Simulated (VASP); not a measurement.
Here is a VASP 6.6.1 calculation.

The input INCAR:

```
SYSTEM = SiO2
PREC = Accurate
ENCUT = 520
EDIFF = 1E-7
ISMEAR = 0
SIGMA = 0.1
LREAL = .False.
LASPH = .True.
NELM = 80
ALGO = Normal
ISIF = 2
LWAVE = .False.
LCHARG = .True.
GGA = PE
IVDW = 12
LELF = .True.
LVHAR = .True.
NBANDS = 44
```

KPOINTS

```
Automatic mesh
0
Gamma
  6 4 2
  0 0 0
```

File POSCAR:

```
SiO2
1.0
    2.6869742012      0.0000000000      0.0000000000
    0.0000000000      4.6539758352      0.0000000000
    0.0000000000      0.0000000000      9.1712618967
Si O
4 8
Direct
    0.0000000000      0.3333333333      0.1011144966
    0.5000000000      0.8333333333      0.1011144966
    0.5000000000      0.1666666667      0.6011144966
    1.0000000000      0.6666666667      0.6011144966
    1.0000000000      0.0000000000      0.2008706040
    0.5000000000      0.5000000000      0.2008706040
    0.5000000000      0.1666666667      0.0012992394
    1.0000000000      0.6666666667      0.0012992394
    0.5000000000      0.5000000000      0.7008706040
    1.0000000000      0.0000000000      0.7008706040
    0.0000000000      0.3333333333      0.5012992394
    0.5000000000      0.8333333333      0.5012992394
```

Potentials or basis: VASP PAW PBE potentials, release 64 (Si, O).

Run with:

```console
$ cat potpaw_PBE.64/Si/POTCAR potpaw_PBE.64/O/POTCAR > POTCAR
$ mpirun -np 1 vasp_std > vasp.out
```

(1) Predict the pressure.

(2) Estimate the dispersion energy per atom.

## Answers

(1) 0.5 GPa.

(2) -0.187 eV.

Cost: the PBE+D3(BJ) single point behind this (12 atoms in its input) took 59 s (wall time) on one MPI rank of Intel Xeon 6975P-C (Granite Rapids). The host was shared with other jobs.
